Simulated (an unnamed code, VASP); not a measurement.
Ta2Ru in VASP and in the unnamed code

```
Ta Ru
1.0
     4.09646    0.00000    0.00000
     0.00000    4.09646    0.00000
     0.00000    0.00000    5.89732
Ta Ru
4 2
Direct
  0.00000 0.50000 0.20300
  0.00000 0.50000 0.70300
  0.50000 0.00000 0.29700
  0.50000 0.00000 0.79700
  0.00000 0.00000 0.00000
  0.50000 0.50000 0.50000
```

Alike in both runs: task relaxation of cell and atoms; functional PBE; k mesh 4 × 4 × 4; occupations gaussian, width 0.1 eV; no spin polarisation.

|  | VASP | unnamed code |
| --- | --- | --- |
| version | VASP 6.6.1 | unnamed code |
| potentials or method | VASP PAW PBE potentials, release 64 (Ta_pv, Ru_pv), cutoff 600 eV | scalar-relativistic, plane waves, PAW |
| valence electrons in the cell | 72 | 84 |

|  | VASP | unnamed code | unnamed code less VASP |
| --- | --- | --- | --- |
| gap on the k mesh at the Fermi level, each at its own relaxed structure (eV) | none | none | - |
| relaxed volume (Å³/atom) | 19.49 | 19.48 | -0.005 |
| relaxed cell length with the largest relative difference (Å) | 6.210 | 6.203 | -0.0072 |

A gap of «none» marks a metal or a gap that the smearing closes. VASP's potentials hold 72 valence electrons a cell and the unnamed code's 84, so a difference there can come from the potentials and not from the codes.

The k mesh is coarse, so the values compare programs but aren't converged. Spin-orbit coupling is off throughout. Noted on VASP's run: the volume moved by over 15 %.

Cost of the runs:

|  | VASP | unnamed code |
| --- | --- | --- |
| wall time | not given | 107 s |
| run on | 1 core | 1 thread |
| processor | Intel Xeon Platinum 8124M (Skylake/Cascade Lake) | Intel Xeon at 2.5 GHz (Skylake/Cascade Lake) |
| launch command | `mpirun -np 1 vasp_std > vasp.out` | `dft run input.yaml --threads 1 --pin off --max-ram 2560MiB --backend cpu --events-out ev --progress --plain --runs-dir out` |

Each time is that of a single run on a host shared with other jobs, which can slow it. The unnamed code's time covers its whole relaxation, of 7 steps. The unnamed code was a development build.
